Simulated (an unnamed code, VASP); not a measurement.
TePtSe3 in VASP and in the unnamed code

File INCAR:

```
SYSTEM = TePtSe3
PREC     = Accurate       ! precision mode
ENCUT    = 600            ! plane-wave cutoff, eV
EDIFF    = 1E-7           ! SCF threshold, eV
ISMEAR   = 0              ! smearing method
SIGMA    = 0.1            ! smearing width, eV
LREAL    = .FALSE.        ! projectors in reciprocal space
LASPH    = .TRUE.         ! aspherical terms in the spheres
NELM     = 100            ! most SCF steps
ALGO     = Normal         ! electronic algorithm
ISIF     = 3              ! what is computed and relaxed
LWAVE    = .FALSE.        ! write WAVECAR
LCHARG   = .FALSE.        ! write CHGCAR
GGA      = PE             ! functional
IBRION   = 2              ! ionic algorithm
NSW      = 100            ! ionic steps
EDIFFG   = -0.01          ! ionic threshold
```

File KPOINTS:

```
regular mesh
0
G
  6 6 6
  0 0 0
```

Contents of POSCAR:

```
TePtSe3
1.0
    3.6120561200      2.0854215800      2.8717453000
   -3.6120561200      2.0854215800      2.8717453000
    0.0000000000     -4.1708431500      2.8717453000
Te Pt Se
1 1 3
Direct
    0.5000000000      0.5000000000      0.5000000000
    0.0000000000      0.0000000000      0.0000000000
    0.0780339900      0.5000000000      0.9219660100
    0.9219660100      0.0780339900      0.5000000000
    0.5000000000      0.9219660100      0.0780339900
```

Input for the unnamed code:

```yaml
crystal:
  lattice:
    - [3.61205612, 2.08542158, 2.8717453]
    - [-3.61205612, 2.08542158, 2.8717453]
    - [0.0, -4.17084315, 2.8717453]
  atoms:
    - { symbol: Te, position: [0.5, 0.5, 0.5] }
    - { symbol: Pt, position: [0.0, 0.0, 0.0] }
    - { symbol: Se, position: [0.07803399, 0.5, 0.92196601] }
    - { symbol: Se, position: [0.92196601, 0.07803399, 0.5] }
    - { symbol: Se, position: [0.5, 0.92196601, 0.07803399] }
basis:
  ecutwfc: 420
kpoints:
  mp_grid: { grid: [6, 6, 6] }
hamiltonian:
  xc: pbe
scf:
  occupations: { method: gaussian, width: 0.1 }
output:
  forces: true
  stress: true
  eigenvalues: true
  write_density: true
  write_potential: true
  elf: true
  volumetric_format: npy
relax:
  adjacent_minimum: "off"
  f_tol: 0.01
  max_steps: 80
  cell: { stress_tol: 0.05 }
```

Change from the starting cell: species swapped into the Ag3SI type (R32, No. 155).

Alike in both runs: task relaxation of cell and atoms; functional PBE; k mesh 6 × 6 × 6; occupations gaussian, width 0.1 eV; no spin polarisation.

|  | VASP | unnamed code |
| --- | --- | --- |
| version | VASP 6.6.1 | unnamed code |
| potentials or method | VASP PAW PBE potentials, release 64 (Te, Pt, Se) | scalar-relativistic, plane waves, PAW |
| plane-wave cutoff (eV) | 600 | 420 |
| valence electrons in the cell | 34 | 82 |

```tsv
	VASP	unnamed code	unnamed code less VASP
gap on the k mesh at the Fermi level, each at its own relaxed structure (eV)	none	none	-
relaxed volume (Å³/atom)	25.20	25.22	+0.024
relaxed length of the cell vector where the two differ most in proportion (Å)	5.083	5.085	+0.0015
```

A gap of «none» marks a metal or a gap that the smearing closes. VASP's potentials hold 34 valence electrons a cell and the unnamed code's 82, so a difference there can come from the potentials and not from the codes.

Spin-orbit coupling is off throughout.

Run times:

|  | VASP | unnamed code |
| --- | --- | --- |
| wall time | not given | 124 s |
| run on | 1 core | 1 thread |
| processor | AMD EPYC 9R45 (Zen 5) | Intel Xeon 6975P-C (Granite Rapids) |
| launch command | `mpirun -np 1 vasp_std > vasp.out` | `dft run input.yaml --threads 1 --pin off --max-ram 2560MiB --backend cpu --events-out ev --progress --plain --runs-dir out` |

Each run was timed once on a host shared with other jobs, which can slow it. The unnamed code's time covers its whole relaxation, of 12 steps. The unnamed code was a development build. These times show the scale of the cost.
